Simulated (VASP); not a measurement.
# SnO (P4/nmm) in VASP: settings compared

SnO is run at these levels: RPBE, revPBE; tasks: single point.

All numbers are computed with VASP 6.6.1; they aren't measurements. Logs are shortened: lines on timing, memory, paths and dates and some standing lists are left out, and cuts for length are marked.

## Step 1: The cell of the first run

It takes space group P4/nmm (No. 129, tetragonal). The conventional cell has a = 3.799 Å, b = 3.799 Å, c = 4.841 Å, α = 90.00°, β = 90.00°, γ = 90.00°. Within 2.9 Å of Sn (site symmetry 4mm) lie 4 O at 2.22 Å. O (site symmetry -4m2) has 4 Sn at 2.22 Å and 4 O at 2.69 Å within 2.9 Å.

## Step 2: Single point, RPBE

INCAR

```
  PREC = Accurate
  ENCUT = 600
  EDIFF = 1E-6
  ISMEAR = 0
  SIGMA = 0.01
  LREAL = F
  LASPH = T
  NELM = 120
  ALGO = Normal
  ISIF = 2
  LWAVE = F
  LCHARG = T
  GGA = RP
  LELF = T
  LVHAR = T
  NBANDS = 28
  GGA_COMPAT = F
```

KPOINTS

```
regular mesh
0
Gamma
  6 6 4
```

POSCAR

```
SnO
1.0
    3.7986000000      0.0000000000      0.0000000000
    0.0000000000      3.7986000000      0.0000000000
    0.0000000000      0.0000000000      4.8408000000
Sn O
2 2
Direct
    0.5000000000      0.0000000000      0.2369000000
    0.0000000000      0.5000000000      0.7631000000
    0.0000000000      0.0000000000      0.0000000000
    0.5000000000      0.5000000000      0.0000000000
```

Potentials or basis: VASP PAW PBE potentials, release 64 (Sn_d, O).

Command:

```
cat potpaw_PBE.64/Sn_d/POTCAR potpaw_PBE.64/O/POTCAR > POTCAR
mpirun -np 1 vasp_std > vasp.out
```

OUTCAR:

```text
PREC = Accurate
   ENCUT = 600
   EDIFF = 1E-6
   ISMEAR = 0
   LREAL = F
   LASPH = T
   NELM = 120
   ISIF = 2
   GGA = RP

 ion  position               nearest neighbor table
   1  0.500  0.000  0.237-   3 2.22   4 2.22   4 2.22   3 2.22   2 3.53   2 3.53   2 3.53   2 3.53
                             2 3.70   2 3.70   2 3.70   2 3.70
   2  0.000  0.500  0.763-   3 2.22   4 2.22   3 2.22   4 2.22   1 3.53   1 3.53   1 3.53   1 3.53
                             1 3.70   1 3.70   1 3.70   1 3.70
   3  0.000  0.000  0.000-   1 2.22   2 2.22   2 2.22   1 2.22
   4  0.500  0.500  0.000-   1 2.22   2 2.22   1 2.22   2 2.22

  LATTYP: Found a simple tetragonal cell.
 ALAT       =     3.7986000000
 C/A-ratio  =     1.2743642395

  Lattice vectors:

 A1 = (   3.7986000000,   0.0000000000,   0.0000000000)
 A2 = (   0.0000000000,   3.7986000000,   0.0000000000)
 A3 = (   0.0000000000,   0.0000000000,   4.8408000000)

Analysis of symmetry for initial positions (statically):
=====================================================================
 Subroutine PRICEL returns:
 Original cell was already a primitive cell.

 Routine SETGRP: Setting up the symmetry group for a
 simple tetragonal supercell.

 Subroutine GETGRP returns: Found 16 space group operations
 (whereof  8 operations were pure point group operations)
 out of a pool of 16 trial point group operations.

The static configuration has the point symmetry D_2d.
 The point group associated with its full space group is D_4h.

Analysis of symmetry for dynamics (positions and initial velocities):
=====================================================================
 Subroutine PRICEL returns:
 Original cell was already a primitive cell.

 Routine SETGRP: Setting up the symmetry group for a
 simple tetragonal supercell.

 Subroutine GETGRP returns: Found 16 space group operations
 (whereof  8 operations were pure point group operations)
 out of a pool of 16 trial point group operations.

The dynamic configuration has the point symmetry D_2d.
 The point group associated with its full space group is D_4h.

 Subroutine INISYM returns: Found 16 space group operations
 (whereof  8 operations are pure point group operations),
 and found     1 'primitive' translations

----------------------------------------------------------------------------------------

                                     Primitive cell

  volume of cell :      69.8497

  direct lattice vectors                    reciprocal lattice vectors
     3.798600000  0.000000000  0.000000000     0.263254883  0.000000000  0.000000000
     0.000000000  3.798600000  0.000000000     0.000000000  0.263254883  0.000000000
     0.000000000  0.000000000  4.840800000     0.000000000  0.000000000  0.206577425

  length of vectors
     3.798600000  3.798600000  4.840800000     0.263254883  0.263254883  0.206577425

  position of ions in fractional coordinates (direct lattice)
     0.500000000  0.000000000  0.236900000
     0.000000000  0.500000000  0.763100000
     0.000000000  0.000000000  0.000000000
     0.500000000  0.500000000  0.000000000

  ion indices of the primitive-cell ions
   primitive index   ion index
                 1           1
                 2           2
                 3           3
                 4           4

----------------------------------------------------------------------------------------

 KPOINTS: regular mesh

Automatic generation of k-mesh.
 Grid dimensions read from file:
 generate k-points for:    6    6    4

 Generating k-lattice:

  Cartesian coordinates                     Fractional coordinates (reciprocal lattice)
     0.043875814  0.000000000  0.000000000     0.166666667  0.000000000  0.000000000
     0.000000000  0.043875814  0.000000000     0.000000000  0.166666667  0.000000000
     0.000000000  0.000000000  0.051644356     0.000000000  0.000000000  0.250000000

  Length of vectors
     0.043875814  0.043875814  0.051644356

  Shift w.r.t. Gamma in fractional coordinates (k-lattice)
     0.000000000  0.000000000  0.000000000

 Subroutine IBZKPT returns following result:
 ===========================================

 Found     30 irreducible k-points:

 Following reciprocal coordinates:
            Coordinates               Weight
  0.000000  0.000000  0.000000      1.000000
  0.166667  0.000000  0.000000      4.000000
  0.333333  0.000000  0.000000      4.000000
  0.500000  0.000000  0.000000      2.000000
  0.166667  0.166667  0.000000      4.000000
  0.333333  0.166667  0.000000      8.000000
[... 16 lines left out ...]
  0.333333  0.000000  0.500000      4.000000
  0.500000  0.000000  0.500000      2.000000
 [... further k-points ...]
   k-points           NKPTS =     30   k-points in BZ     NKDIM =     30   number of bands    NBANDS=     28
   number of dos      NEDOS =    301   number of ions     NIONS =      4
   total plane-waves  NPLWV =  36000
   dimension x,y,z NGX =    30 NGY =   30 NGZ =   40
   dimension x,y,z NGXF=    60 NGYF=   60 NGZF=   80
   ions per type =               2   2
   NGX,Y,Z   is equivalent  to a cutoff of  13.13, 13.13, 13.74 a.u.
   NGXF,Y,Z  is equivalent  to a cutoff of  26.26, 26.26, 27.47 a.u.
 SYSTEM =  unknown system
   PREC   = accura    normal or accurate (medium, high low for compatibility)
   ISTART =      0    job   : 0-new  1-cont  2-samecut
   ICHARG =      2    charge: 1-file 2-atom 10-const
   ISPIN  =      1    spin polarized calculation?
   LNONCOLLINEAR =      F non collinear calculations
   LSORBIT =      F    spin-orbit coupling
   LASPH  =      T    aspherical Exc in radial PAW
   ENCUT  =  600.0 eV  44.10 Ry    6.64 a.u.   7.59  7.59  9.67*2*pi/ulx,y,z
   NELM   =    120;   NELMIN=  2; NELMDL= -5     # of ELM steps
   EDIFF  = 0.1E-05   stopping-criterion for ELM
   LREAL  =      F    real-space projection
   EDIFFG = 0.1E-04   stopping-criterion for IOM
   NSW    =      0    number of steps for IOM
   IBRION =     -1    ionic relax: 0-MD 1-quasi-New 2-CG
   NFREE  =      0    steps in history (QN), initial steepest desc. (CG)
   ISIF   =      2    stress and relaxation
   ISYM   =      2    0-nonsym 1-usesym 2-fastsym
   POTIM  = 0.5000    time-step for ionic-motion
   TEBEG  =    0.0;   TEEND  =   0.0 temperature during run
   PSTRESS=    0.0 pullay stress
   NELECT =      40.0000    total number of electrons
   NUPDOWN=      -1.0000    fix difference up-down
   EMIN   =  10.00;   EMAX   =-10.00  energy-range for DOS
   EFERMI =   0.00;   METHOD = LEGACY
   ISMEAR =     0;   SIGMA  =   0.01  broadening in eV -4-tet -1-fermi 0-gaus
   EFERMI_NEDOS =   21; number of points for ismear=-14 and -15
   IALGO  =     38    algorithm
   IMIX   =      4    mixing-type and parameters
     AMIX     =   0.40;   BMIX     =  1.00
     AMIX_MAG =   1.60;   BMIX_MAG =  1.00
  volume/ion in A,a.u.               =      17.46       117.84
  Fermi-wavevector in a.u.,A,eV,Ry     =   1.359482  2.569048 25.146163  1.848191
  Thomas-Fermi vector in A             =   2.486226
   LORBIT       =      0    0 simple, 1 ext, 2 COOP (PROOUT), +10 PAW based schemes
   GGA     = RP    functional components
   LHFCALC =     F    Hartree Fock is set to
   AEXX    =    0.0000 exact exchange contribution
   IVDW    =     0    specifies the selected vdW correction
   LEPSILON=     F    determine dielectric tensor
   LRPA    =     F    only Hartree local field effects (RPA)
 non-spin polarized calculation
 Gauss-broadening in eV      SIGMA  =   0.01
  energy-cutoff  :      600.00
  volume of cell :       69.85
 maximum number of plane-waves:      2354
   NGX = 15   NGY = 15   NGZ = 19

 number of electron      40.0000023 magnetization

 Free energy of the ion-electron system (eV)
  ---------------------------------------------------
  ext. energy  EPLUGINS =         0.00000000
  ---------------------------------------------------
  free energy    TOTEN  =       -21.10340994 eV

  energy without entropy =      -21.10340990  energy(sigma->0) =      -21.10340992

 E-fermi :   7.4676     XC(G=0): -10.0894

 val. band max:        7.4402288700   @ k =   0.0000   0.0000   0.0000
 cond. band min:       7.4961179731   @ k =   0.5000   0.5000   0.0000
 fundamental gap:      0.0558891031
 Fermi energy:         7.4675870459

 k-point     1 :       0.0000    0.0000    0.0000
  band No.  band energies     occupation
      1     -14.7605      2.00000
      2     -14.3003      2.00000
      3     -14.3003      2.00000
      4     -14.3003      2.00000
      5     -14.2597      2.00000
      6     -14.2476      2.00000
[... 20 lines left out ...]
     27      14.1921      0.00000
     28      14.5830      0.00000

 k-point     2 :       0.1667    0.0000    0.0000
  band No.  band energies     occupation
      1     -14.7454      2.00000
      2     -14.3241      2.00000
      3     -14.2949      2.00000
      4     -14.2939      2.00000
      5     -14.2700      2.00000
      6     -14.2621      2.00000
[... 20 lines left out ...]
     27      14.4706      0.00000
     28      16.4739      0.00000

 k-point     3 :       0.3333    0.0000    0.0000
  band No.  band energies     occupation
      1     -14.7030      2.00000
      2     -14.4927      2.00000
      3     -14.2797      2.00000
      4     -14.2794      2.00000
      5     -14.2664      2.00000
      6     -14.2601      2.00000
[... 20 lines left out ...]
     27      14.9712      0.00000
     28      17.7167      0.00000

 k-point     4 :       0.5000    0.0000    0.0000
  band No.  band energies     occupation
      1     -14.6252      2.00000
      2     -14.6252      2.00000
      3     -14.2701      2.00000
      4     -14.2701      2.00000
      5     -14.2628      2.00000
      6     -14.2628      2.00000
[... 578 lines left out ...]
     27      15.5746      0.00000
     28      16.7088      0.00000

 k-point    23 :       0.3333    0.0000    0.5000
  band No.  band energies     occupation
      1     -14.7041      2.00000
      2     -14.5194      2.00000
      3     -14.2966      2.00000
      4     -14.2865      2.00000
      5     -14.2632      2.00000
      6     -14.2614      2.00000
[... 20 lines left out ...]
     27      15.8623      0.00000
     28      17.6152      0.00000

 k-point    24 :       0.5000    0.0000    0.5000
  band No.  band energies     occupation
      1     -14.6409      2.00000
      2     -14.6409      2.00000
      3     -14.3001      2.00000
      4     -14.3001      2.00000
      5     -14.2563      2.00000
      6     -14.2563      2.00000
[... 20 lines left out ...]
     27      16.4140      0.00000
     28      16.4140      0.00000

 [... further k-points ...]

------------------------ aborting loop because EDIFF is reached ----------------------------------------

  FORCE on cell =-STRESS in cart. coord.  units (eV):
  Direction    XX          YY          ZZ          XY          YZ          ZX
  --------------------------------------------------------------------------------------
  -------------------------------------------------------------------------------------
  Total        3.5818472      3.5818472      2.8758983      0.0000000      0.0000000      0.0000000
  in kB       82.1586644     82.1586644     65.9659532      0.0000000      0.0000000      0.0000000
  external PRESSURE =      76.7610940 kB  Pullay stress =       0.0000000 kB

 VOLUME and BASIS-vectors are now :
 -----------------------------------------------------------------------------
  energy-cutoff  :      600.00
  volume of cell :       69.85
      direct lattice vectors                 reciprocal lattice vectors
     3.798600000  0.000000000  0.000000000     0.263254883  0.000000000  0.000000000
     0.000000000  3.798600000  0.000000000     0.000000000  0.263254883  0.000000000
     0.000000000  0.000000000  4.840800000     0.000000000  0.000000000  0.206577425

 POSITION                                       TOTAL-FORCE (eV/Angst)
 -----------------------------------------------------------------------------------
      1.89930      0.00000      1.14679         0.000000      0.000000      0.766032
      0.00000      1.89930      3.69401        -0.000000      0.000000     -0.766032
      0.00000      0.00000      0.00000        -0.000000      0.000000     -0.000000
      1.89930      1.89930      0.00000        -0.000000     -0.000000     -0.000000
 -----------------------------------------------------------------------------------
    total drift:                                0.000000      0.000000      0.000000

  FREE ENERGIE OF THE ION-ELECTRON SYSTEM (eV)
  ---------------------------------------------------
  free  energy   TOTEN  =       -21.1034099413 eV

  energy  without entropy=      -21.1034098965  energy(sigma->0) =      -21.10340992
```

Wall time 62 s (1 thread of Intel Xeon 8481C, shared host); peak memory 0.22 GiB.

Results:

```
Free energy            : -21.1034 eV
Pressure               : 7.7 GPa
Largest force          : 0.766 eV/Å
Band gap on the k mesh : 0.06 eV (least direct gap 2.00 eV)
```

Forces in eV/Å, atoms in the order of the input:
```
Sn   0.000  0.000  0.766
Sn   0.000  0.000 -0.766
O    0.000  0.000  0.000
O    0.000  0.000  0.000
```

Stress tensor (GPa, compression positive):
```
8.22 0.00 0.00
0.00 8.22 0.00
0.00 0.00 6.60
```

Caveat: the cell stands under pressure; semilocal functionals underestimate gaps, and a narrow one can read as zero; the PAW data sets were made with another functional, which shifts forces and pressure a little; spin-orbit coupling is left out, which moves the levels of the heavy elements. A k mesh can miss the band edges.

## Step 3: Single point, revPBE

INCAR

```
PREC     = Accurate       # precision mode
ENCUT    = 600            # plane-wave cutoff, eV
EDIFF    = 1E-6           # SCF threshold, eV
ISMEAR   = 0              # smearing method
SIGMA    = 0.01           # smearing width, eV
LREAL    = F              # projectors in reciprocal space
LASPH    = T              # aspherical terms in the spheres
NELM     = 120            # most SCF steps
ALGO     = Normal         # electronic algorithm
ISIF     = 2              # what is computed and relaxed
LWAVE    = F              # write WAVECAR
LCHARG   = F              # write CHGCAR
GGA      = RE             # functional
NBANDS   = 28             # bands
GGA_COMPAT= F
```

KPOINTS is that of step 2.

POSCAR is that of step 2.

Potentials or basis: VASP PAW PBE potentials, release 64 (Sn_d, O).

Command:

```
cat potpaw_PBE.64/Sn_d/POTCAR potpaw_PBE.64/O/POTCAR > POTCAR
mpirun -np 1 vasp_std > vasp.out
```

Wall time 1.9 min (1 thread of Intel Xeon 8481C, shared host); peak memory 0.22 GiB.

It converged, with:

```
Free energy            : -21.3039 eV
Pressure               : 6.9 GPa
Largest force          : 0.715 eV/Å
Band gap on the k mesh : 0.06 eV (least direct gap 1.99 eV)
```

Forces in eV/Å, atoms in the order of the input:
```
Sn   0.000  0.000  0.715
Sn   0.000  0.000 -0.715
O    0.000  0.000  0.000
O    0.000  0.000  0.000
```

Stress tensor (GPa, compression positive):
```
7.44 0.00 0.00
0.00 7.44 0.00
0.00 0.00 5.95
```

Levels at points of the mesh, in eV from the valence-band top:
```csv
k point,band 17,band 18,band 19,band 20,band 21,band 22,band 23,band 24
"(0.00, 0.00, 0.00)",-3.60,-3.30,-3.30,0.00,2.10,4.37,4.68,4.68
"(0.50, 0.00, 0.00)",-4.98,-4.98,-2.78,-2.78,3.19,3.19,5.93,5.93
"(0.50, 0.50, 0.00)",-2.63,-2.63,-1.93,-1.93,0.06,0.06,4.48,4.48
"(0.00, 0.00, 0.50)",-3.31,-3.31,-3.13,-2.32,1.72,2.96,2.96,3.69
"(0.50, 0.00, 0.50)",-4.94,-4.94,-1.81,-1.81,2.57,2.57,5.44,5.44
"(0.50, 0.50, 0.50)",-2.71,-2.71,-2.63,-2.63,2.30,2.30,4.04,4.04
```

Caveat: the cell stands under pressure; semilocal functionals underestimate gaps, and a narrow one can read as zero; the PAW data sets were made with another functional, which shifts forces and pressure a little; spin-orbit coupling is left out, which moves the levels of the heavy elements. A k mesh can miss the band edges.
